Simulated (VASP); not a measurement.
Input of a VASP 6.6.1 run:

Contents of INCAR:

```
SYSTEM = Ca31TaO32
PREC     = Accurate       ! precision mode
ENCUT    = 520            ! plane-wave cutoff, eV
EDIFF    = 1E-6           ! SCF threshold, eV
ISMEAR   = -1             ! smearing method
SIGMA    = 0.05           ! smearing width, eV
LREAL    = Auto         
LASPH    = .True.         ! aspherical terms in the spheres
NELM     = 120            ! most SCF steps
ALGO     = Normal         ! electronic algorithm
ISIF     = 2              ! what is computed and relaxed
LWAVE    = .False.        ! write WAVECAR
LCHARG   = .False.        ! write CHGCAR
GGA      = PS             ! functional
NBANDS   = 294            ! bands
NELECT   = 510.0        
ISYM     = -1           
GGA_COMPAT= .False.
```

KPOINTS

```
explicit points
1
Reciprocal
  0.25000000   0.25000000   0.25000000 1
```

Contents of POSCAR:

```
Ca31TaO32
1.0
    9.5352000000      0.0000000000      0.0000000000
    0.0000000000      9.5352000000      0.0000000000
    0.0000000000      0.0000000000      9.5352000000
O Ca Ta
32 31 1
Direct
    0.2524750000      0.0002310000      0.9997010000
    0.2560510000      0.0002790000      0.4997020000
    0.2560430000      0.5002410000      0.9997430000
    0.2870440000      0.5002360000      0.4997060000
    0.7486990000      0.0002420000      0.9997150000
    0.7451210000      0.0002110000      0.4997140000
    0.7451180000      0.5002530000      0.9996750000
    0.7141640000      0.5002390000      0.4996930000
    0.0005830000      0.2521280000      0.9997140000
    0.0006180000      0.2557210000      0.4997160000
    0.0005860000      0.7483560000      0.9997190000
    0.0005490000      0.7447890000      0.4997220000
    0.5005780000      0.2557070000      0.9997580000
    0.5005800000      0.2866570000      0.4997110000
    0.5005940000      0.7447820000      0.9996810000
    0.5006030000      0.7137800000      0.4996990000
    0.0005890000      0.0002330000      0.2515940000
    0.0005880000      0.0002400000      0.7478210000
    0.0006200000      0.5002410000      0.2551860000
    0.0005510000      0.5002590000      0.7442570000
    0.5005820000      0.0002830000      0.2551680000
    0.5005890000      0.0002210000      0.7442440000
    0.5005960000      0.5002340000      0.2861450000
    0.5005950000      0.5002250000      0.7132660000
    0.2527520000      0.2524130000      0.2518810000
    0.2528010000      0.2524490000      0.7474930000
    0.2527960000      0.7480230000      0.2519200000
    0.2528180000      0.7480150000      0.7474860000
    0.7483840000      0.2524530000      0.2519250000
    0.7483740000      0.2524630000      0.7475000000
    0.7483830000      0.7480410000      0.2519300000
    0.7484070000      0.7480670000      0.7475380000
    0.0005890000      0.0002440000      0.9997180000
    0.0005850000      0.0002490000      0.4997080000
    0.0005810000      0.5002430000      0.9997080000
    0.0005470000      0.5002650000      0.4997020000
    0.5005870000      0.0002330000      0.9997110000
    0.5005910000      0.0003400000      0.4997020000
    0.5005770000      0.5002610000      0.9996990000
    0.2492290000      0.2488860000      0.9997000000
    0.2474900000      0.2471750000      0.4996690000
    0.2492460000      0.7515740000      0.9997090000
    0.2475420000      0.7533200000      0.4997080000
    0.7519190000      0.2489180000      0.9997190000
    0.7536590000      0.2471870000      0.4997090000
    0.7519480000      0.7516070000      0.9997230000
    0.7536490000      0.7533400000      0.4997470000
    0.2492310000      0.0002330000      0.2483450000
    0.2492540000      0.0002410000      0.7510420000
    0.2474970000      0.5002160000      0.2466230000
    0.2475150000      0.5002540000      0.7527560000
    0.7519160000      0.0002470000      0.2483780000
    0.7519470000      0.0002560000      0.7510730000
    0.7536530000      0.5002550000      0.2466380000
    0.7536620000      0.5002920000      0.7527930000
    0.0005780000      0.2488870000      0.2483530000
    0.0005780000      0.2489130000      0.7510400000
    0.0005880000      0.7515820000      0.2483800000
    0.0005930000      0.7516110000      0.7510670000
    0.5005500000      0.2471720000      0.2466140000
    0.5005910000      0.2471800000      0.7527900000
    0.5005910000      0.7533150000      0.2466560000
    0.5006240000      0.7533340000      0.7527860000
    0.5005940000      0.5002310000      0.4997030000
```

Potentials or basis: VASP PAW PBE potentials, release 64 (O, Ca_sv, Ta_pv).

Command:

```bash
$ cat potpaw_PBE.64/O/POTCAR potpaw_PBE.64/Ca_sv/POTCAR potpaw_PBE.64/Ta_pv/POTCAR > POTCAR
$ mpirun -np 1 vasp_std > vasp.out
```

(1) Predict the largest force.

## Answers

(1) 0.039 eV/Å.

Caveat: the cell carries a net charge on a neutralising background, which shifts energy and pressure; the PAW data sets were made with another functional, which shifts forces and pressure a little.

The PBEsol single point behind this (64 atoms in its input) took 12 min on one MPI rank of Intel Xeon Platinum 8259CL (Skylake/Cascade Lake). The host was shared, so the time is rough.
